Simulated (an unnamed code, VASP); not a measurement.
SrCl in VASP and in the unnamed code

Contents of POSCAR:

```
SrCl
1.0
    0.0000000000      2.7759049313      2.7759049313
    2.7759049313      0.0000000000      2.7759049313
    2.7759049313      2.7759049313      0.0000000000
Sr Cl
1 1
Direct
    0.5000000000      0.5000000000      0.5000000000
    0.0000000000      0.0000000000      0.0000000000
```

The input INCAR.step1:

```
SYSTEM = SrCl
PREC = Accurate
ENCUT = 600
ISMEAR = 0
SIGMA = 0.1
LREAL = .False.
LASPH = .True.
NELM = 100
GGA = PE
ALGO = Normal
EDIFF = 1E-4
LWAVE = .True.
LCHARG = .False.
```

The input INCAR.step2:

```
SYSTEM = SrCl
PREC = Accurate
ENCUT = 600
EDIFF = 1E-6
ISMEAR = 0
SIGMA = 0.1
LREAL = .False.
LASPH = .True.
NELM = 100
ALGO = Normal
ISIF = 3
LWAVE = .False.
LCHARG = .False.
METAGGA = R2SCAN
LMIXTAU = .True.
IBRION = 2
NSW = 80
EDIFFG = -0.05
ISTART = 1
```

KPOINTS

```
regular mesh
0
Gamma
  6 6 6
  0 0 0
```

Input for the unnamed code:

```yaml
crystal:
  lattice:
    - [0.0, 2.7759049313, 2.7759049313]
    - [2.7759049313, 0.0, 2.7759049313]
    - [2.7759049313, 2.7759049313, 0.0]
  atoms:
    - { symbol: Sr, position: [0.5, 0.5, 0.5] }
    - { symbol: Cl, position: [0.0, 0.0, 0.0] }
basis:
  ecutwfc: 500
kpoints:
  mp_grid: { grid: [6, 6, 6] }
hamiltonian:
  xc: r2scan
scf:
  occupations: { method: gaussian, width: 0.1 }
output:
  forces: true
  stress: true
  eigenvalues: true
relax:
  adjacent_minimum: "off"
  f_tol: 0.05
  max_steps: 60
  cell: { stress_tol: 0.5 }
```

Alike in both runs: task relaxation of cell and atoms; functional r2SCAN; k mesh 6 × 6 × 6; occupations gaussian, width 0.1 eV; no spin polarisation.

```csv
,VASP,unnamed code
version,VASP 6.6.1,unnamed code
potentials or method,"VASP PAW PBE potentials, release 64 (Sr_sv, Cl), cutoff 600 eV","scalar-relativistic, plane waves, PAW"
valence electrons in the cell,17,17
```

|  | VASP | unnamed code | unnamed code less VASP |
| --- | --- | --- | --- |
| gap on the k mesh at the Fermi level, each at its own relaxed structure (eV) | none | none | - |
| relaxed volume (Å³/atom) | 27.03 | 27.12 | +0.091 |
| relaxed length of the cell vector where the two differ most in proportion (Å) | 4.244 | 4.249 | +0.0048 |

VASP's potentials were made for PBE, not for r2SCAN. A gap of «none» marks a metal or a gap that the smearing closes.

Noted on VASP's run: the volume moved by over 15 %.

How long it took:

|  | VASP | unnamed code |
| --- | --- | --- |
| wall time | not given | 11 s |
| run on | 1 core | 1 thread |
| processor | virtual AMD Turin | Arm Neoverse V2 |
| launch command | `mpirun -np 1 vasp_std > vasp.out` | `dft run input.yaml --threads 1 --pin off --max-ram 2560MiB --backend cpu --events-out ev --progress --plain --runs-dir out` |

Each run was timed once on a shared host, so it is rough. The unnamed code's time covers its whole relaxation, of 6 steps. The unnamed code was a development build. These times show the scale of the cost.
